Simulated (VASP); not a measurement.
A run of VASP 6.6.1 is set up as follows.

The input INCAR:

```
SYSTEM = Rh
PREC = Accurate ; ENCUT = 500
EDIFF = 1E-6 ; ISMEAR = 1
SIGMA = 0.1 ; LREAL = .FALSE.
LASPH = .TRUE. ; NELM = 120
ALGO = Normal ; ISIF = 2
LWAVE = .FALSE. ; LCHARG = .FALSE.
GGA = PE ; NBANDS = 134
GGA_COMPAT = .FALSE.
```

The input KPOINTS:

```
Automatic mesh
0
G
  3 3 3
  0 0 0
```

The input POSCAR:

```
Rh
1.0
   -3.8296348849      3.8296348849      3.8296348849
    3.8296348849     -3.8296348849      3.8296348849
    3.8296348849      3.8296348849     -3.8296348849
Rh
16
Direct
    0.0000000000      0.0000000000      0.0000000000
    0.0000000000      0.2500000000      0.7500000000
    0.0000000000      0.5000000000      0.5000000000
    0.0000000000      0.7500000000      0.2500000000
    0.2500000000      0.0000000000      0.7500000000
    0.2500000000      0.2500000000      0.5000000000
    0.2500000000      0.5000000000      0.2500000000
    0.2500000000      0.7500000000      0.0000000000
    0.5000000000      0.0000000000      0.5000000000
    0.5000000000      0.2500000000      0.2500000000
    0.5000000000      0.5000000000      0.0000000000
    0.5000000000      0.7500000000      0.7500000000
    0.7500000000      0.0000000000      0.2500000000
    0.7500000000      0.2500000000      0.0000000000
    0.7500000000      0.5000000000      0.7500000000
    0.7500000000      0.7500000000      0.5000000000
```

Potentials or basis: VASP PAW PBE potentials, release 64 (Rh_pv).

Command:

```bash
$ cat potpaw_PBE.64/Rh_pv/POTCAR > POTCAR
$ mpirun -np 1 vasp_std > vasp.out
```

Question: What does it give for the pressure?

Answer: -0.4 GPa.

Question: What does it give for the band gap on the k mesh?

Answer: Zero (bands 120 and 121 overlap by 0.03 eV).

Caveat: the k points lie up to 0.39 Å⁻¹ apart.

Cost: the PBE single point behind this (16 atoms in its input) took 2.3 min (wall time) on one MPI rank of Intel Xeon 8481C. The host was shared with other jobs, which can slow a run.
